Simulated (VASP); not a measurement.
# Si6Ge in VASP: notebook

Runs on Si6Ge. Level: PBE. Tasks: single point, relaxation of cell and atoms.

All numbers are computed with VASP 6.6.1; they aren't measurements. Logs are shortened: lines on timing, memory, paths and dates and some standing lists are left out, and cuts for length are marked.

## Step 1: The cell of the first run

Symmetry: I4/mmm, No. 139, tetragonal system. Conventional cell: a = 6.222 Å, b = 6.222 Å, c = 8.701 Å, α = 90.00°, β = 90.00°, γ = 90.00°. Si (site symmetry m2m) has 4 Si at 2.46 to 2.47 Å and 1 Ge at 2.65 Å within 3.2 Å. Within 3.2 Å of Si (site symmetry 4mm) lie 4 Si at 2.46 Å and 1 Ge at 2.62 Å. Within 3.5 Å of Ge (site symmetry 4/mmm) lie 6 Si at 2.62 to 2.65 Å.

The cell was generated, and may not be a known phase.

## Step 2: Single point, PBE

The input, INCAR:

```
PREC = Accurate
ENCUT = 500
EDIFF = 1E-6
ISMEAR = 0
SIGMA = 0.2
LREAL = F
LASPH = T
NELM = 120
ALGO = Normal
ISIF = 2
LWAVE = F
LCHARG = F
GGA = PE
NBANDS = 28
GGA_COMPAT = F
```

The input, KPOINTS:

```
Automatic mesh
0
Gamma
  4 4 4
```

The input, POSCAR:

```
Si6Ge
1.0
   -3.1109158080      3.1109158080      4.3507318445
    3.1109158080     -3.1109158080      4.3507318445
    3.1109158080      3.1109158080     -4.3507318445
Si Ge
6 1
Direct
    0.3014565482      0.3014565482      0.6029130964
    0.6985434518      0.6985434518      0.3970869036
    0.3014565482      0.6985434518      0.0000000000
    0.6985434518      0.3014565482      0.0000000000
    0.3009576960      0.3009576960      0.0000000000
    0.6990423040      0.6990423040      0.0000000000
    0.0000000000      0.0000000000      0.0000000000
```

Potentials or basis: VASP PAW PBE potentials, release 64 (Si, Ge_d).

On the command line:

```console
> cat potpaw_PBE.64/Si/POTCAR potpaw_PBE.64/Ge_d/POTCAR > POTCAR
> mpirun -np 1 vasp_std > vasp.out
```

OUTCAR:

```text
PREC = Accurate
   ENCUT = 500
   EDIFF = 1E-6
   ISMEAR = 0
   LREAL = F
   LASPH = T
   NELM = 120
   ISIF = 2
   GGA = PE

 ion  position               nearest neighbor table
   1  0.301  0.301  0.603-   5 2.46   6 2.46   3 2.47   4 2.47   7 2.65
   2  0.699  0.699  0.397-   5 2.46   6 2.46   3 2.47   4 2.47   7 2.65
   3  0.301  0.699  0.000-   5 2.46   6 2.46   1 2.47   2 2.47   7 2.65
   4  0.699  0.301  0.000-   5 2.46   6 2.46   1 2.47   2 2.47   7 2.65
   5  0.301  0.301  0.000-   1 2.46   2 2.46   3 2.46   4 2.46   7 2.62
   6  0.699  0.699  0.000-   1 2.46   2 2.46   3 2.46   4 2.46   7 2.62
   7  0.000  0.000  0.000-   5 2.62   6 2.62   4 2.65   1 2.65   3 2.65   2 2.65

  LATTYP: Found a body centered tetragonal cell.
 ALAT       =     6.2218316160
 C/A-ratio  =     1.3985373160

  Lattice vectors:

 A1 = (  -3.1109158080,   3.1109158080,   4.3507318445)
 A2 = (   3.1109158080,  -3.1109158080,   4.3507318445)
 A3 = (   3.1109158080,   3.1109158080,  -4.3507318445)

Analysis of symmetry for initial positions (statically):
=====================================================================
 Subroutine PRICEL returns:
 Original cell was already a primitive cell.

 Routine SETGRP: Setting up the symmetry group for a
 body centered tetragonal supercell.

 Subroutine GETGRP returns: Found 16 space group operations
 (whereof 16 operations were pure point group operations)
 out of a pool of 16 trial point group operations.

The static configuration has the point symmetry D_4h.

Analysis of symmetry for dynamics (positions and initial velocities):
=====================================================================
 Subroutine PRICEL returns:
 Original cell was already a primitive cell.

 Routine SETGRP: Setting up the symmetry group for a
 body centered tetragonal supercell.

 Subroutine GETGRP returns: Found 16 space group operations
 (whereof 16 operations were pure point group operations)
 out of a pool of 16 trial point group operations.

The dynamic configuration has the point symmetry D_4h.

 Subroutine INISYM returns: Found 16 space group operations
 (whereof 16 operations are pure point group operations),
 and found     1 'primitive' translations

----------------------------------------------------------------------------------------

                                     Primitive cell

[... 90 lines left out ...]
   EDIFFG = 0.1E-04   stopping-criterion for IOM
   NSW    =      0    number of steps for IOM
   IBRION =     -1    ionic relax: 0-MD 1-quasi-New 2-CG
   NFREE  =      0    steps in history (QN), initial steepest desc. (CG)
   ISIF   =      2    stress and relaxation
   ISYM   =      2    0-nonsym 1-usesym 2-fastsym
   POTIM  = 0.5000    time-step for ionic-motion
   TEBEG  =    0.0;   TEEND  =   0.0 temperature during run
   PSTRESS=    0.0 pullay stress
   NELECT =      38.0000    total number of electrons
   NUPDOWN=      -1.0000    fix difference up-down
   EMIN   =  10.00;   EMAX   =-10.00  energy-range for DOS
   EFERMI =   0.00;   METHOD = LEGACY
   ISMEAR =     0;   SIGMA  =   0.20  broadening in eV -4-tet -1-fermi 0-gaus
   EFERMI_NEDOS =   21; number of points for ismear=-14 and -15
   IALGO  =     38    algorithm
   IMIX   =      4    mixing-type and parameters
     AMIX     =   0.40;   BMIX     =  1.00
     AMIX_MAG =   1.60;   BMIX_MAG =  1.00
  volume/ion in A,a.u.               =      24.06       162.37
  Fermi-wavevector in a.u.,A,eV,Ry     =   0.996636  1.883368 13.514431  0.993283
  Thomas-Fermi vector in A             =   2.128737
   LORBIT       =      0    0 simple, 1 ext, 2 COOP (PROOUT), +10 PAW based schemes
   GGA     = PE    functional components
   LHFCALC =     F    Hartree Fock is set to
   AEXX    =    0.0000 exact exchange contribution
   IVDW    =     0    specifies the selected vdW correction
   LEPSILON=     F    determine dielectric tensor
   LRPA    =     F    only Hartree local field effects (RPA)
 non-spin polarized calculation
 Gauss-broadening in eV      SIGMA  =   0.20
  energy-cutoff  :      500.00
  volume of cell :      168.42
 maximum number of plane-waves:      4285
 NGX is ok and might be reduce to    48

 number of electron      37.9999988 magnetization

 Free energy of the ion-electron system (eV)
  ---------------------------------------------------
  ext. energy  EPLUGINS =         0.00000000
  ---------------------------------------------------
  free energy    TOTEN  =       -32.83773602 eV

  energy without entropy =      -32.76452181  energy(sigma->0) =      -32.80112891

 E-fermi :   4.8224     XC(G=0):  -8.7205

 val. band max:        4.8137416639   @ k =  -0.2500  -0.2500   0.2500
 cond. band min:       4.9158380440   @ k =   0.2500   0.2500   0.2500
 fundamental gap:      0.1020963801
 Fermi energy:         4.8224416235

 k-point     1 :       0.0000    0.0000    0.0000
  band No.  band energies     occupation
      1     -20.0979      2.00000
      2     -20.0928      2.00000
      3     -20.0810      2.00000
      4     -20.0755      2.00000
      5     -20.0755      2.00000
      6      -8.2544      2.00000
[... 392 lines left out ...]
     27       8.6813      0.00000
     28       9.5193      0.00000

------------------------ aborting loop because EDIFF is reached ----------------------------------------

  FORCE on cell =-STRESS in cart. coord.  units (eV):
  Direction    XX          YY          ZZ          XY          YZ          ZX
  --------------------------------------------------------------------------------------
  -------------------------------------------------------------------------------------
  Total       -0.0588653     -0.0588653      0.3368573      0.0000000     -0.0000000     -0.0000000
  in kB       -0.5599783     -0.5599783      3.2044807      0.0000000     -0.0000000     -0.0000000
  external PRESSURE =       0.6948413 kB  Pullay stress =       0.0000000 kB

 VOLUME and BASIS-vectors are now :
 -----------------------------------------------------------------------------
  energy-cutoff  :      500.00
  volume of cell :      168.42
      direct lattice vectors                 reciprocal lattice vectors
    -3.110915808  3.110915808  4.350731845     0.000000000  0.160724375  0.114923194
     3.110915808 -3.110915808  4.350731845     0.160724375  0.000000000  0.114923194
     3.110915808  3.110915808 -4.350731845     0.160724375  0.160724375  0.000000000

 POSITION                                       TOTAL-FORCE (eV/Angst)
 -----------------------------------------------------------------------------------
      1.87561      1.87561      0.00000         0.013688      0.013688     -0.000000
      1.23530      1.23530      4.35073        -0.013688     -0.013688      0.000000
      1.23530     -1.23530      4.35073        -0.013688      0.013688      0.000000
     -1.23530      1.23530      4.35073         0.013688     -0.013688     -0.000000
      0.00000      0.00000      2.61877        -0.000000      0.000000      0.039940
      0.00000      0.00000      6.08269        -0.000000      0.000000     -0.039940
      0.00000      0.00000      0.00000        -0.000000     -0.000000      0.000000
 -----------------------------------------------------------------------------------
    total drift:                                0.000000      0.000000      0.000000

  FREE ENERGIE OF THE ION-ELECTRON SYSTEM (eV)
  ---------------------------------------------------
  free  energy   TOTEN  =       -32.8377360152 eV

  energy  without entropy=      -32.7645218137  energy(sigma->0) =      -32.80112891
```

It took 89 s on 1 thread of Intel Xeon 8481C, shared host; peak memory 0.33 GiB.

What came out:

* Free energy: -32.8377 eV
* Pressure: 0.1 GPa
* Largest force: 0.040 eV/Å
* Band gap on the k mesh: zero (bands 19 and 20 overlap by 0.27 eV)

Forces on the atoms (eV/Å):
```
Si   0.014  0.014  0.000
Si  -0.014 -0.014  0.000
Si  -0.014  0.014  0.000
Si   0.014 -0.014  0.000
Si   0.000  0.000  0.040
Si   0.000  0.000 -0.040
Ge   0.000  0.000  0.000
```

Stress tensor (GPa, compression positive):
```
-0.06  0.00  0.00
 0.00 -0.06  0.00
 0.00  0.00  0.32
```

Caveat: semilocal functionals underestimate gaps, and a narrow one can read as zero.

## Step 3: Relaxation of cell and atoms, PBE

This run uses another cell than the first one, of 16.52 Å³/atom.

The input, INCAR:

```
SYSTEM = Si6Ge
ALGO = Normal
EDIFF = 1E-7
EDIFFG = -0.08
ENCUT = 500
GGA = PE
GGA_COMPAT = .FALSE.
IBRION = 2
ISIF = 3
ISMEAR = 0
LASPH = .TRUE.
LCHARG = .FALSE.
LREAL = .FALSE.
LWAVE = .FALSE.
NELM = 120
NELMIN = 4
NSW = 36
PREC = Accurate
SIGMA = 0.2
```

The input, KPOINTS:

```
k-points
0
G
  4 4 4
  0 0 0
```

The input, POSCAR:

```
Si6Ge
1.0
    0.0000000000      3.8671912800      3.8671912800
    3.8671912800      0.0000000000      3.8671912800
    3.8671912800      3.8671912800      0.0000000000
Si Ge
6 1
Direct
    0.5000000000      0.5000000000      0.0000000000
    0.5000000000      0.0000000000      0.5000000000
    0.0000000000      0.0000000000      0.5000000000
    0.0000000000      0.5000000000      0.0000000000
    0.0000000000      0.5000000000      0.5000000000
    0.5000000000      0.0000000000      0.0000000000
    0.0000000000      0.0000000000      0.0000000000
```

Potentials or basis: VASP PAW PBE potentials, release 64 (Si, Ge_d).

On the command line:

```console
> cat potpaw_PBE.64/Si/POTCAR potpaw_PBE.64/Ge_d/POTCAR > POTCAR
> mpirun -np 1 vasp_std > vasp.out
```

OUTCAR:

```text
SYSTEM = Si6Ge
   EDIFF = 1E-7
   EDIFFG = -0.08
   ENCUT = 500
   GGA = PE
   IBRION = 2
   ISIF = 3
   ISMEAR = 0
   LASPH = .TRUE.
   LREAL = .FALSE.
   NELM = 120
   NELMIN = 4
   NSW = 36
   PREC = Accurate

 ion  position               nearest neighbor table
   1  0.500  0.500  0.000-   4 2.73   6 2.73   2 2.73   5 2.73   2 2.73   6 2.73   7 2.73   4 2.73
                             5 2.73   7 2.73
   2  0.500  0.000  0.500-   3 2.73   6 2.73   1 2.73   6 2.73   7 2.73   1 2.73   5 2.73   3 2.73
                             5 2.73   7 2.73
   3  0.000  0.000  0.500-   2 2.73   5 2.73   7 2.73   4 2.73   6 2.73   7 2.73   4 2.73   5 2.73
                             2 2.73   6 2.73
   4  0.000  0.500  0.000-   1 2.73   5 2.73   7 2.73   3 2.73   5 2.73   3 2.73   6 2.73   7 2.73
                             1 2.73   6 2.73
   5  0.000  0.500  0.500-   3 2.73   4 2.73   1 2.73   4 2.73   7 2.73   2 2.73   3 2.73   7 2.73
                             1 2.73   2 2.73
   6  0.500  0.000  0.000-   1 2.73   2 2.73   7 2.73   2 2.73   3 2.73   1 2.73   4 2.73   3 2.73
                             4 2.73   7 2.73
   7  0.000  0.000  0.000-   3 2.73   4 2.73   6 2.73   2 2.73   3 2.73   5 2.73   1 2.73   4 2.73
                             5 2.73   1 2.73   2 2.73   6 2.73

  LATTYP: Found a face centered cubic cell.
 ALAT       =     7.7343825600

  Lattice vectors:

 A1 = (   0.0000000000,   3.8671912800,   3.8671912800)
 A2 = (   3.8671912800,   0.0000000000,   3.8671912800)
 A3 = (   3.8671912800,   3.8671912800,   0.0000000000)

Analysis of symmetry for initial positions (statically):
=====================================================================
 Subroutine PRICEL returns:
 Original cell was already a primitive cell.

[... 134 lines left out ...]
     AMIX_MAG =   1.60;   BMIX_MAG =  1.00
  volume/ion in A,a.u.               =      16.52       111.51
  Fermi-wavevector in a.u.,A,eV,Ry     =   1.129615  2.134662 17.361437  1.276030
  Thomas-Fermi vector in A             =   2.266309
   LORBIT       =      0    0 simple, 1 ext, 2 COOP (PROOUT), +10 PAW based schemes
   GGA     = PE    functional components
   LHFCALC =     F    Hartree Fock is set to
   AEXX    =    0.0000 exact exchange contribution
   IVDW    =     0    specifies the selected vdW correction
   LEPSILON=     F    determine dielectric tensor
   LRPA    =     F    only Hartree local field effects (RPA)
 conjugate gradient relaxation of ions
 non-spin polarized calculation
 Gauss-broadening in eV      SIGMA  =   0.20
  energy-cutoff  :      500.00
  volume of cell :      115.67
 maximum number of plane-waves:      2954
   NGX = 19   NGY = 19   NGZ = 19

 number of electron      37.9999987 magnetization

 Free energy of the ion-electron system (eV)
  ---------------------------------------------------
  ext. energy  EPLUGINS =         0.00000000
  ---------------------------------------------------
  free energy    TOTEN  =       -33.37596315 eV

  energy without entropy =      -33.29973415  energy(sigma->0) =      -33.33784865

 E-fermi :   8.2081     XC(G=0): -10.7078

 val. band max:        8.1514735034   @ k =   0.5000   0.2500   0.0000
 cond. band min:       8.4093627055   @ k =   0.5000   0.2500   0.0000
 fundamental gap:      0.2578892021
 Fermi energy:         8.2080884291

 k-point     1 :       0.0000    0.0000    0.0000
  band No.  band energies     occupation
      1     -16.4037      2.00000
      2     -16.4037      2.00000
      3     -16.4037      2.00000
      4     -16.3934      2.00000
      5     -16.3934      2.00000
      6      -5.5131      2.00000
[... 197 lines left out ...]
     22      10.8172      0.00000
     23      11.0341      0.00000

------------------------ aborting loop because EDIFF is reached ----------------------------------------

  FORCE on cell =-STRESS in cart. coord.  units (eV):
  Direction    XX          YY          ZZ          XY          YZ          ZX
  --------------------------------------------------------------------------------------
  -------------------------------------------------------------------------------------
  Total       -0.0273622     -0.0273622     -0.0273622      0.0000000      0.0000000      0.0000000
  in kB       -0.3790050     -0.3790050     -0.3790050      0.0000000      0.0000000      0.0000000
  external PRESSURE =      -0.3790050 kB  Pullay stress =       0.0000000 kB

 VOLUME and BASIS-vectors are now :
 -----------------------------------------------------------------------------
  energy-cutoff  :      500.00
  volume of cell :      115.67
      direct lattice vectors                 reciprocal lattice vectors
     0.000000000  3.867191280  3.867191280    -0.129292803  0.129292803  0.129292803
     3.867191280  0.000000000  3.867191280     0.129292803 -0.129292803  0.129292803
     3.867191280  3.867191280  0.000000000     0.129292803  0.129292803 -0.129292803

 POSITION                                       TOTAL-FORCE (eV/Angst)
 -----------------------------------------------------------------------------------
      1.93360      1.93360      3.86719         0.000000     -0.000000      0.000000
      1.93360      3.86719      1.93360         0.000000      0.000000      0.000000
      1.93360      1.93360      0.00000        -0.000000     -0.000000      0.000000
      1.93360      0.00000      1.93360        -0.000000      0.000000     -0.000000
      3.86719      1.93360      1.93360         0.000000      0.000000      0.000000
      0.00000      1.93360      1.93360         0.000000     -0.000000     -0.000000
      0.00000      0.00000      0.00000         0.000000     -0.000000      0.000000
 -----------------------------------------------------------------------------------
    total drift:                               -0.000000     -0.000000     -0.000000

  FREE ENERGIE OF THE ION-ELECTRON SYSTEM (eV)
  ---------------------------------------------------
  free  energy   TOTEN  =       -33.3759631523 eV

  energy  without entropy=      -33.2997341515  energy(sigma->0) =      -33.33784865

 reached required accuracy - stopping structural energy minimisation
```

Wall time 16 s (1 thread of Intel Xeon 8481C, shared host); peak memory 0.23 GiB.

Results:

- Free energy: -33.3760 eV
- Pressure after relaxing: 0.0 GPa
- Band gap on the k mesh: zero (bands 19 and 20 overlap by 0.19 eV)

Final structure:
```cif
data_structure
_symmetry_space_group_name_H-M 'P 1'
_symmetry_Int_Tables_number 1
_cell_length_a 5.4690
_cell_length_b 5.4690
_cell_length_c 5.4690
_cell_angle_alpha 60.000
_cell_angle_beta 60.000
_cell_angle_gamma 60.000
_cell_volume 115.67
loop_
_atom_site_label
_atom_site_type_symbol
_atom_site_fract_x
_atom_site_fract_y
_atom_site_fract_z
_atom_site_occupancy
Si1 Si 0.50000 0.50000 0.00000 1
Si2 Si 0.50000 0.00000 0.50000 1
Si3 Si 0.00000 0.00000 0.50000 1
Si4 Si 0.00000 0.50000 0.00000 1
Si5 Si 0.00000 0.50000 0.50000 1
Si6 Si 0.50000 0.00000 0.00000 1
Ge1 Ge 0.00000 0.00000 0.00000 1
```

Levels at points of the mesh, in eV from the Fermi level:
```csv
k point,band 17,band 18,band 19,band 20,band 21,band 22
"(0.00, 0.00, 0.00)",-3.60,-3.60,-3.60,1.31,3.76,3.76
"(0.50, 0.00, 0.00)",-1.63,-1.63,-0.88,1.69,1.87,2.26
"(0.50, 0.50, 0.00)",-1.03,-0.99,-0.46,-0.25,0.32,0.32
```

Caveat: the relaxation stopped at its first step, so nothing moved; semilocal functionals underestimate gaps, and a narrow one can read as zero.

The gap in the log of VASP goes by the Fermi energy; the results here count the filled bands.